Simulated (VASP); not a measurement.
SnO:

```
Sn O
1.0
     3.78810    0.00000    0.00000
     0.00000    3.78810    0.00000
     0.00000    0.00000    4.85411
Sn O
2 2
Direct
  0.50000 0.00000 0.76463
  0.00000 0.50000 0.23537
  0.00000 0.00000 0.00000
  0.50000 0.50000 0.00000
```

Base run:

```yaml
Program: VASP 6.6.1
Functional: SVWN5
Potentials_or_basis: VASP PAW PBE potentials, release 64 (Sn_d, O_h)
Cutoff: 1340 eV
k_mesh: 7 × 7 × 6
Occupations: fermi-dirac, width 0.05 eV
Spin: no spin polarisation
```

Its results: band gap on the k mesh 0.41 eV (least direct gap 1.98 eV); pressure -1.2 GPa; largest force 0.124 eV/Å.

Question: The run is repeated on the same cell with these changes: functional from SVWN5 to r2SCAN; potentials or basis from VASP PAW PBE potentials, release 64 (Sn_d, O_h) to VASP PAW PBE potentials, release 64 (Sn_d, O); cutoff from 1340 eV to 520 eV. What comes out?

Answer: Band gap on the k mesh 0.42 eV (least direct gap 2.36 eV); pressure 2.2 GPa; largest force 0.313 eV/Å.

Caveats: semilocal functionals underestimate gaps, and a narrow one can read as zero; the PAW data sets were made with another functional, which shifts forces and pressure a little; spin-orbit coupling is left out, which moves the levels of the heavy elements.

A k mesh can miss the band edges.

Wall time of the runs with 4 atoms in the input: r2SCAN single point, 86 s; SVWN5 single point, 2.1 min. They ran on one MPI rank of Intel Xeon 6975P-C (Granite Rapids). Launch command: `mpirun -np 1 vasp_std > vasp.out`. This isn't a like-for-like benchmark. The hosts were shared with other jobs, which can slow a run.
